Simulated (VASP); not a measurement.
# KF (Fm-3m) in VASP: single point with PBEsol

Aim: the single point of KF with PBEsol.

Everything below comes from runs of VASP 6.6.1. Logs are shortened: lines on timing, memory, paths and dates and some standing lists are left out, and cuts for length are marked.

**1. The cell of the first run**

The structure is cubic, space group Fm-3m (No. 225). The conventional cell has a = 5.344 Å, b = 5.344 Å, c = 5.344 Å, α = 90.00°, β = 90.00°, γ = 90.00°. Within 3.5 Å of K (site symmetry m-3m) lie 6 F at 2.67 Å. Within 3.5 Å of F (site symmetry m-3m) lie 6 K at 2.67 Å.

**2. Single point, PBEsol**

The input, INCAR:

```
SYSTEM = KF
ALGO = Normal
EDIFF = 1E-6
ENCUT = 600
GGA = PS
GGA_COMPAT = .False.
ISIF = 2
ISMEAR = -1
LASPH = .True.
LCHARG = .True.
LELF = .True.
LREAL = .False.
LVHAR = .True.
LWAVE = .False.
NBANDS = 15
NELM = 120
PREC = Accurate
SIGMA = 0.02
```

The input, KPOINTS:

```
k-points
0
Gamma
  6 6 6
  0 0 0
```

The input, POSCAR:

```
KF
1.0
    3.7785670000      0.0000000000      0.0000000000
    1.8892835000      3.2723350119      0.0000000000
    1.8892835000      1.0907783373      3.0851870363
K F
1 1
Direct
    0.0000000000      0.0000000000      0.0000000000
    0.5000000000      0.5000000000      0.5000000000
```

Potentials or basis: VASP PAW PBE potentials, release 64 (K_sv, F).

Started as:

```
$ cat potpaw_PBE.64/K_sv/POTCAR potpaw_PBE.64/F/POTCAR > POTCAR
$ mpirun -np 1 vasp_std > vasp.out
```

OUTCAR:

```text
SYSTEM = KF
   EDIFF = 1E-6
   ENCUT = 600
   GGA = PS
   ISIF = 2
   ISMEAR = -1
   LASPH = .True.
   LREAL = .False.
   NELM = 120
   PREC = Accurate

 ion  position               nearest neighbor table
   1  0.000  0.000  0.000-   2 2.67   2 2.67   2 2.67   2 2.67   2 2.67   2 2.67
   2  0.500  0.500  0.500-   1 2.67   1 2.67   1 2.67   1 2.67   1 2.67   1 2.67

  LATTYP: Found a face centered cubic cell.
 ALAT       =     5.3437006977

  Lattice vectors:

 A1 = (   3.7785670000,   0.0000000000,   0.0000000000)
 A2 = (   1.8892835000,   3.2723350119,   0.0000000000)
 A3 = (   1.8892835000,   1.0907783373,   3.0851870363)

Analysis of symmetry for initial positions (statically):
=====================================================================
 Subroutine PRICEL returns:
 Original cell was already a primitive cell.

 Routine SETGRP: Setting up the symmetry group for a
 face centered cubic supercell.

 Subroutine GETGRP returns: Found 48 space group operations
 (whereof 48 operations were pure point group operations)
 out of a pool of 48 trial point group operations.

The static configuration has the point symmetry O_h .

Analysis of symmetry for dynamics (positions and initial velocities):
=====================================================================
 Subroutine PRICEL returns:
 Original cell was already a primitive cell.

 Routine SETGRP: Setting up the symmetry group for a
 face centered cubic supercell.

 Subroutine GETGRP returns: Found 48 space group operations
 (whereof 48 operations were pure point group operations)
 out of a pool of 48 trial point group operations.

The dynamic configuration has the point symmetry O_h .

 Subroutine INISYM returns: Found 48 space group operations
 (whereof 48 operations are pure point group operations),
 and found     1 'primitive' translations

----------------------------------------------------------------------------------------

                                     Primitive cell

  volume of cell :      38.1475

  direct lattice vectors                    reciprocal lattice vectors
     3.778567000  0.000000000  0.000000000     0.264650594 -0.152796092 -0.108043152
     1.889283500  3.272335012  0.000000000     0.000000000  0.305592183 -0.108043152
     1.889283500  1.090778337  3.085187036     0.000000000  0.000000000  0.324129457

  length of vectors
     3.778567000  3.778567000  3.778567000     0.324129457  0.324129457  0.324129457

  position of ions in fractional coordinates (direct lattice)
     0.000000000  0.000000000  0.000000000
     0.500000000  0.500000000  0.500000000

  ion indices of the primitive-cell ions
   primitive index   ion index
                 1           1
                 2           2

----------------------------------------------------------------------------------------

 KPOINTS: k-points

Automatic generation of k-mesh.
 Grid dimensions read from file:
 generate k-points for:    6    6    6

 Generating k-lattice:

  Cartesian coordinates                     Fractional coordinates (reciprocal lattice)
     0.044108432 -0.025466015 -0.018007192     0.166666667  0.000000000  0.000000000
     0.000000000  0.050932031 -0.018007192     0.000000000  0.166666667  0.000000000
     0.000000000  0.000000000  0.054021576     0.000000000  0.000000000  0.166666667

  Length of vectors
     0.054021576  0.054021576  0.054021576

  Shift w.r.t. Gamma in fractional coordinates (k-lattice)
     0.000000000  0.000000000  0.000000000

 Subroutine IBZKPT returns following result:
 ===========================================

 Found     16 irreducible k-points:

 Following reciprocal coordinates:
            Coordinates               Weight
  0.000000  0.000000  0.000000      1.000000
  0.166667  0.000000  0.000000      8.000000
  0.333333  0.000000  0.000000      8.000000
  0.500000  0.000000  0.000000      4.000000
  0.166667  0.166667  0.000000      6.000000
  0.333333  0.166667  0.000000     24.000000
[... 8 lines left out ...]
 -0.333333  0.333333  0.166667     24.000000
 -0.333333  0.500000  0.166667     12.000000
   k-points           NKPTS =     16   k-points in BZ     NKDIM =     16   number of bands    NBANDS=     15
   number of dos      NEDOS =    301   number of ions     NIONS =      2
   total plane-waves  NPLWV =  27000
   dimension x,y,z NGX =    30 NGY =   30 NGZ =   30
   dimension x,y,z NGXF=    60 NGYF=   60 NGZF=   60
   ions per type =               1   1
   NGX,Y,Z   is equivalent  to a cutoff of  13.20, 13.20, 13.20 a.u.
   NGXF,Y,Z  is equivalent  to a cutoff of  26.40, 26.40, 26.40 a.u.
 SYSTEM =  KF
   PREC   = accura    normal or accurate (medium, high low for compatibility)
   ISTART =      0    job   : 0-new  1-cont  2-samecut
   ICHARG =      2    charge: 1-file 2-atom 10-const
   ISPIN  =      1    spin polarized calculation?
   LNONCOLLINEAR =      F non collinear calculations
   LSORBIT =      F    spin-orbit coupling
   LASPH  =      T    aspherical Exc in radial PAW
   ENCUT  =  600.0 eV  44.10 Ry    6.64 a.u.   7.55  7.55  7.55*2*pi/ulx,y,z
   NELM   =    120;   NELMIN=  2; NELMDL= -5     # of ELM steps
   EDIFF  = 0.1E-05   stopping-criterion for ELM
   LREAL  =      F    real-space projection
   EDIFFG = 0.1E-04   stopping-criterion for IOM
   NSW    =      0    number of steps for IOM
   IBRION =     -1    ionic relax: 0-MD 1-quasi-New 2-CG
   NFREE  =      0    steps in history (QN), initial steepest desc. (CG)
   ISIF   =      2    stress and relaxation
   ISYM   =      2    0-nonsym 1-usesym 2-fastsym
   POTIM  = 0.5000    time-step for ionic-motion
   TEBEG  =    0.0;   TEEND  =   0.0 temperature during run
   PSTRESS=    0.0 pullay stress
   NELECT =      16.0000    total number of electrons
   NUPDOWN=      -1.0000    fix difference up-down
   EMIN   =  10.00;   EMAX   =-10.00  energy-range for DOS
   EFERMI =   0.00;   METHOD = LEGACY
   ISMEAR =    -1;   SIGMA  =   0.02  broadening in eV -4-tet -1-fermi 0-gaus
   EFERMI_NEDOS =   21; number of points for ismear=-14 and -15
   IALGO  =     38    algorithm
   IMIX   =      4    mixing-type and parameters
     AMIX     =   0.40;   BMIX     =  1.00
     AMIX_MAG =   1.60;   BMIX_MAG =  1.00
  volume/ion in A,a.u.               =      19.07       128.72
  Fermi-wavevector in a.u.,A,eV,Ry     =   1.225442  2.315749 20.431973  1.501708
  Thomas-Fermi vector in A             =   2.360480
   LORBIT       =      0    0 simple, 1 ext, 2 COOP (PROOUT), +10 PAW based schemes
   GGA     = PS    functional components
   LHFCALC =     F    Hartree Fock is set to
   AEXX    =    0.0000 exact exchange contribution
   IVDW    =     0    specifies the selected vdW correction
   LEPSILON=     F    determine dielectric tensor
   LRPA    =     F    only Hartree local field effects (RPA)
 non-spin polarized calculation
  energy-cutoff  :      600.00
  volume of cell :       38.15
 maximum number of plane-waves:      1303
   NGX = 15   NGY = 15   NGZ = 15

 number of electron      15.9999997 magnetization

 Free energy of the ion-electron system (eV)
  ---------------------------------------------------
  ext. energy  EPLUGINS =         0.00000000
  ---------------------------------------------------
  free energy    TOTEN  =        -8.52125705 eV

  energy without entropy =       -8.52125705  energy(sigma->0) =       -8.52125705

 E-fermi :  -2.4094     XC(G=0):  -8.6084

 val. band max:       -2.9092281573   @ k =   0.0000   0.0000   0.0000
 cond. band min:       3.1222039979   @ k =   0.0000   0.0000   0.0000
 fundamental gap:      6.0314321552
 Fermi energy:        -2.4093779066

 k-point     1 :       0.0000    0.0000    0.0000
  band No.  band energies     occupation
      1     -28.8725      2.00000
      2     -21.4388      2.00000
      3     -12.1844      2.00000
      4     -12.1844      2.00000
      5     -12.1844      2.00000
      6      -2.9092      2.00000
      7      -2.9092      2.00000
      8      -2.9092      2.00000
      9       3.1222      0.00000
     10       7.7273      0.00000
     11       7.7273      0.00000
     12       7.7273      0.00000
     13       9.4011      0.00000
     14       9.4011      0.00000
     15      13.8091      0.00000

 k-point     2 :       0.1667    0.0000    0.0000
  band No.  band energies     occupation
      1     -28.8482      2.00000
      2     -21.4612      2.00000
      3     -12.2557      2.00000
      4     -12.1938      2.00000
      5     -12.1938      2.00000
      6      -3.1491      2.00000
      7      -3.0011      2.00000
      8      -3.0011      2.00000
      9       3.8711      0.00000
     10       7.3231      0.00000
     11       8.0932      0.00000
     12       8.0932      0.00000
     13       9.6626      0.00000
     14       9.6626      0.00000
     15      15.0556      0.00000

 k-point     3 :       0.3333    0.0000    0.0000
  band No.  band energies     occupation
      1     -28.7990      2.00000
      2     -21.5068      2.00000
      3     -12.3963      2.00000
      4     -12.2124      2.00000
      5     -12.2124      2.00000
      6      -3.5481      2.00000
      7      -3.1784      2.00000
      8      -3.1784      2.00000
      9       5.4360      0.00000
     10       7.0758      0.00000
     11       8.8242      0.00000
     12       8.8242      0.00000
     13      10.5090      0.00000
     14      10.5090      0.00000
     15      14.8065      0.00000

 k-point     4 :       0.5000    0.0000    0.0000
  band No.  band energies     occupation
      1     -28.7741      2.00000
      2     -21.5299      2.00000
      3     -12.4655      2.00000
      4     -12.2216      2.00000
      5     -12.2216      2.00000
      6      -3.7216      2.00000
      7      -3.2643      2.00000
      8      -3.2643      2.00000
      9       6.0644      0.00000
     10       7.5524      0.00000
     11       9.1403      0.00000
     12       9.1403      0.00000
     13      11.4110      0.00000
     14      11.4110      0.00000
     15      13.2207      0.00000
[... 163 lines left out ...]
 k-point    14 :       0.5000    0.3333    0.1667
  band No.  band energies     occupation
      1     -28.7711      2.00000
      2     -21.4918      2.00000
      3     -12.4872      2.00000
      4     -12.4298      2.00000
      5     -12.2671      2.00000
      6      -3.4174      2.00000
      7      -3.1854      2.00000
      8      -3.0235      2.00000
      9       6.2729      0.00000
     10       6.3655      0.00000
     11       8.7463      0.00000
     12      10.0143      0.00000
     13      10.3554      0.00000
     14      11.5575      0.00000
     15      13.2799      0.00000

 k-point    15 :      -0.3333    0.3333    0.1667
  band No.  band energies     occupation
      1     -28.7559      2.00000
      2     -21.4937      2.00000
      3     -12.5466      2.00000
      4     -12.4965      2.00000
      5     -12.2683      2.00000
      6      -3.3972      2.00000
      7      -3.1428      2.00000
      8      -3.1221      2.00000
      9       6.5586      0.00000
     10       6.8874      0.00000
     11       8.4799      0.00000
     12      10.2759      0.00000
     13      10.8888      0.00000
     14      12.0349      0.00000
     15      12.5582      0.00000

 k-point    16 :      -0.3333    0.5000    0.1667
  band No.  band energies     occupation
      1     -28.7506      2.00000
      2     -21.4752      2.00000
      3     -12.6722      2.00000
      4     -12.4931      2.00000
      5     -12.3060      2.00000
      6      -3.2351      2.00000
      7      -3.1052      2.00000
      8      -3.0296      2.00000
      9       5.9366      0.00000
     10       7.6077      0.00000
     11       7.9745      0.00000
     12      10.5879      0.00000
     13      11.3701      0.00000
     14      12.0765      0.00000
     15      12.3895      0.00000

------------------------ aborting loop because EDIFF is reached ----------------------------------------

  FORCE on cell =-STRESS in cart. coord.  units (eV):
  Direction    XX          YY          ZZ          XY          YZ          ZX
  --------------------------------------------------------------------------------------
  -------------------------------------------------------------------------------------
  Total       -0.1506631     -0.1506631     -0.1506631      0.0000000      0.0000000      0.0000000
  in kB       -6.3277752     -6.3277752     -6.3277752      0.0000000      0.0000000      0.0000000
  external PRESSURE =      -6.3277752 kB  Pullay stress =       0.0000000 kB

 VOLUME and BASIS-vectors are now :
 -----------------------------------------------------------------------------
  energy-cutoff  :      600.00
  volume of cell :       38.15
      direct lattice vectors                 reciprocal lattice vectors
     3.778567000  0.000000000  0.000000000     0.264650594 -0.152796092 -0.108043152
     1.889283500  3.272335012  0.000000000     0.000000000  0.305592183 -0.108043152
     1.889283500  1.090778337  3.085187036     0.000000000  0.000000000  0.324129457

 POSITION                                       TOTAL-FORCE (eV/Angst)
 -----------------------------------------------------------------------------------
      0.00000      0.00000      0.00000         0.000000      0.000000      0.000000
      3.77857      2.18156      1.54259         0.000000     -0.000000      0.000000
 -----------------------------------------------------------------------------------
    total drift:                                0.000000      0.000000      0.000000

  FREE ENERGIE OF THE ION-ELECTRON SYSTEM (eV)
  ---------------------------------------------------
  free  energy   TOTEN  =        -8.5212570496 eV

  energy  without entropy=       -8.5212570496  energy(sigma->0) =       -8.52125705
```

Run time: 23 s. Hardware: 1 thread of AMD EPYC 7R43 (Zen 3), shared host; peak memory 0.13 GiB.

What came out:

- Free energy: -8.5213 eV
- Pressure: -0.6 GPa
- Band gap on the k mesh: 6.03 eV

Caveat: the PAW data sets were made with another functional, which shifts forces and pressure a little. PBEsol gaps usually lie below the measured ones, often by a third to a half.
